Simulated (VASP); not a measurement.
# Cr (P6_3/mmc) in VASP: notebook, part 2 of 2

VASP 6.6.1.

### 3 Relaxation of shape and atoms at fixed volume, r2SCAN (volume scaled by 0.88)

The input, POSCAR:

```
Cr
1.0
    2.3606387352      0.0000000000      0.0000000000
   -1.1803193676      2.0443731138      0.0000000000
    0.0000000000      0.0000000000      4.2602811633
Cr
2
Direct
    0.3333333333      0.6666666667      0.2500000000
    0.6666666667      0.3333333333      0.7500000000
```

The input, INCAR.step1:

```
SYSTEM = Cr
PREC = Accurate
ENCUT = 600
ISMEAR = 0
SIGMA = 0.1
LREAL = .FALSE.
LASPH = .TRUE.
NELM = 100
GGA = PE
ALGO = Normal
EDIFF = 1E-4
LWAVE = .TRUE.
LCHARG = .FALSE.
```

The input, INCAR.step2:

```
SYSTEM = Cr
PREC = Accurate
ENCUT = 600
EDIFF = 1E-6
ISMEAR = 0
SIGMA = 0.1
LREAL = .FALSE.
LASPH = .TRUE.
NELM = 100
ALGO = Normal
ISIF = 4
LWAVE = .FALSE.
LCHARG = .FALSE.
METAGGA = R2SCAN
LMIXTAU = .TRUE.
IBRION = 2
NSW = 50
EDIFFG = -0.01
ISTART = 1
```

The input, KPOINTS:

```
regular mesh
0
G
  18 18 10
  0 0 0
```

Potentials or basis: VASP PAW PBE potentials, release 64 (Cr_pv).

Started as:

```bash
$ cat potpaw_PBE.64/Cr_pv/POTCAR > POTCAR
$ cp INCAR.step1 INCAR
$ mpirun -np 1 vasp_std > vasp.out
$ cp INCAR.step2 INCAR
$ mpirun -np 1 vasp_std > vasp.out
```

OUTCAR:

```text
SYSTEM = Cr
   PREC = Accurate
   ENCUT = 600
   EDIFF = 1E-6
   ISMEAR = 0
   LREAL = .FALSE.
   LASPH = .TRUE.
   NELM = 100
   ISIF = 4
   METAGGA = R2SCAN
   IBRION = 2
   NSW = 50
   EDIFFG = -0.01
   ISTART = 1

 ion  position               nearest neighbor table
   1  0.333  0.667  0.250-   2 2.53   2 2.53   2 2.53   2 2.53   2 2.53   2 2.53
   2  0.667  0.333  0.750-   1 2.53   1 2.53   1 2.53   1 2.53   1 2.53   1 2.53

  LATTYP: Found a hexagonal cell.
 ALAT       =     2.3606387352
 C/A-ratio  =     1.8047154356

  Lattice vectors:

 A1 = (   2.3606387352,   0.0000000000,   0.0000000000)
 A2 = (  -1.1803193676,   2.0443731138,   0.0000000000)
 A3 = (   0.0000000000,   0.0000000000,   4.2602811633)

Analysis of symmetry for initial positions (statically):
=====================================================================
 Subroutine PRICEL returns:
 Original cell was already a primitive cell.

 Routine SETGRP: Setting up the symmetry group for a
 hexagonal supercell.

[... 176 lines left out ...]
  --------------------------------------------------------------------------------------
  -------------------------------------------------------------------------------------
  Total        5.5908295      5.5908295      5.3604064     -0.0000000     -0.0000000      0.0000000
  in kB      435.6712300    435.6712300    417.7152670     -0.0000000     -0.0000000      0.0000000
  external PRESSURE =     429.6859090 kB  Pullay stress =       0.0000000 kB
[... 59 lines left out ...]
--------------------------------------- Ionic step        3  -------------------------------------------

 number of electron      24.0000003 magnetization

 Free energy of the ion-electron system (eV)
  ---------------------------------------------------
  ext. energy  EPLUGINS =         0.00000000
  ---------------------------------------------------
  free energy    TOTEN  =       -28.34401243 eV

  energy without entropy =      -28.33367448  energy(sigma->0) =      -28.33884345

 E-fermi :  12.5465     XC(G=0): -15.7297

 val. band max:       12.5409616050   @ k =   0.0556  -0.0000   0.0000
 cond. band min:      12.5488467941   @ k =   0.3333   0.2778   0.0000
 fundamental gap:      0.0078851890
 Fermi energy:        12.5464948538

 k-point     1 :       0.0000    0.0000    0.0000
  band No.  band energies     occupation
      1     -32.5907      2.00000
      2     -31.4762      2.00000
      3     -31.2784      2.00000
      4     -31.2783      2.00000
      5     -31.1796      2.00000
      6     -31.1796      2.00000
[... 433 lines left out ...]
      3     -31.9838      2.00000
      4     -31.7228      2.00000
      5     -31.6314      2.00000
      6     -31.5426      2.00000
[... 8 lines left out ...]
     15      15.2744      0.00000
     16      15.7675      0.00000

 [... further k-points ...]

------------------------ aborting loop because EDIFF is reached ----------------------------------------

  FORCE on cell =-STRESS in cart. coord.  units (eV):
  Direction    XX          YY          ZZ          XY          YZ          ZX
  --------------------------------------------------------------------------------------
  -------------------------------------------------------------------------------------
  Total        5.5005147      5.5005147      5.4979103     -0.0000000      0.0000000      0.0000000
  in kB      428.6333482    428.6333482    428.4304046     -0.0000000      0.0000000      0.0000000
  external PRESSURE =     428.5657003 kB  Pullay stress =       0.0000000 kB
[... 17 lines left out ...]
  FREE ENERGIE OF THE ION-ELECTRON SYSTEM (eV)
  ---------------------------------------------------
  free  energy   TOTEN  =       -28.3440124335 eV

  energy  without entropy=      -28.3336744762  energy(sigma->0) =      -28.33884345

 reached required accuracy - stopping structural energy minimisation
```

OSZICAR.step1:

```text
N       E                     dE             d eps       ncg     rms          rms(c)
DAV:   1     0.247679570282E+03    0.24768E+03   -0.16245E+04  7104   0.214E+03
DAV:   2    -0.124305973714E+02   -0.26011E+03   -0.25844E+03  7440   0.533E+02
DAV:   3    -0.202684614913E+02   -0.78379E+01   -0.76995E+01  9208   0.107E+02
DAV:   4    -0.203654918206E+02   -0.97030E-01   -0.96993E-01  8072   0.122E+01
DAV:   5    -0.203679982130E+02   -0.25064E-02   -0.25064E-02  9992   0.169E+00    0.204E+01
DAV:   6    -0.178679891145E+02    0.25000E+01   -0.13043E+01  7648   0.454E+01    0.211E+00
DAV:   7    -0.178309004413E+02    0.37089E-01   -0.17213E-01  7968   0.457E+00    0.113E+00
DAV:   8    -0.178111859212E+02    0.19715E-01   -0.19590E-02 11208   0.171E+00    0.291E-01
DAV:   9    -0.178109936086E+02    0.19231E-03   -0.18568E-03  8120   0.438E-01    0.112E-01
DAV:  10    -0.178109725397E+02    0.21069E-04   -0.15647E-04  4624   0.146E-01
   1 F= -.17810973E+02 E0= -.17805321E+02  d E =-.113031E-01
```

It took 13 min on 1 thread of Oxide Virtual Turin-like, shared host; peak memory 0.17 GiB.

Results:

```
Free energy               : -28.3440 eV
Energy gained by relaxing : 0.1 meV/atom
Ionic steps               : 3
Pressure after relaxing   : 42.9 GPa
Band gap on the k mesh    : zero (band 12 reaches 13.82 eV, above the bottom of band 13 at 12.07 eV)
```

The path:
| step | energy change (eV) | largest force (eV/Å) | pressure (GPa) | volume (Å³) |
| --- | --- | --- | --- | --- |
| 1 | 0.0000 | 0.0000 | 42.97 | 20.56 |
| 2 | -0.0002 | 0.0000 | 42.79 | 20.56 |
| 3 | -0.0003 | 0.0000 | 42.86 | 20.56 |

Final structure:
```yaml
crystal:
  lattice:
    - [2.36338, 0.00000, 0.00000]
    - [-1.18169, 2.04674, 0.00000]
    - [0.00000, 0.00000, 4.25042]
  atoms:
    - { symbol: Cr, position: [0.33333, 0.66667, 0.25000] }
    - { symbol: Cr, position: [0.66667, 0.33333, 0.75000] }
```

Caveat: the cell differs from its parent crystal (volume scaled by 0.88); the PAW data sets were made with another functional, which shifts forces and pressure a little; the run has no spin polarisation. Spin polarisation is off, so any magnetic state and its effect on volume and gap are missing.
